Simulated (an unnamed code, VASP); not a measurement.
## Cd2SnO3: VASP beside the unnamed code

```xyz
6
Lattice="2.4375 -5.1570 0.0000 2.4375 5.1570 0.0000 0.0000 0.0000 3.8387" Properties=species:S:1:pos:R:3 pbc="T T T"
Cd    2.4375   -1.5984    1.9193
Cd    2.4375    1.5984    1.9193
Sn    0.0000    0.0000    0.0000
O     2.4375    3.6575    1.9193
O     2.4375   -3.6575    1.9193
O     2.4375    0.0000    0.0000
```

Change from the starting cell: species swapped into the Li2CeO3 type (Cmmm, No. 65).

Alike in both runs: task relaxation of cell and atoms; functional PBE; k mesh 4 × 4 × 4; occupations gaussian, width 0.1 eV; no spin polarisation.

|  | VASP | unnamed code |
| --- | --- | --- |
| version | VASP 6.6.1 | unnamed code |
| potentials or method | VASP PAW PBE potentials, release 64 (Cd, Sn_d, O) | scalar-relativistic, plane waves, PAW |
| plane-wave cutoff (eV) | 600 | 420 |
| valence electrons in the cell | 56 | 72 |

The unnamed code gave:

| Quantity | Value |
| --- | --- |
| gap on the k mesh at the Fermi level, each at its own relaxed structure (eV) | none |
| relaxed volume (Å³/atom) | 16.05 |
| relaxed length of the cell vector where the two differ most in proportion (Å) | 5.893 |

Task: What did VASP give for the same quantities?

Result: gap on the k mesh at the Fermi level, each at its own relaxed structure (eV): none; relaxed volume (Å³/atom): 16.07; relaxed length of the cell vector where the two differ most in proportion (Å): 5.928.

A gap of «none» marks a metal or a gap that the smearing closes. VASP's potentials hold 56 valence electrons a cell and the unnamed code's 72, so a difference there can come from the potentials and not from the codes.

The k mesh is coarse, so the values compare programs but aren't converged.

Cost of the runs:

- unnamed code: 31 s of wall time on 1 thread of an Intel Xeon at 2.7 GHz, started by `dft run input.yaml --threads 1 --pin off --max-ram 2560MiB --backend cpu --events-out ev --progress --plain --runs-dir out`.

Each time is that of a single run on a host shared with other jobs, which can slow it. The unnamed code's time covers its whole relaxation, of 6 steps. The unnamed code was a development build.
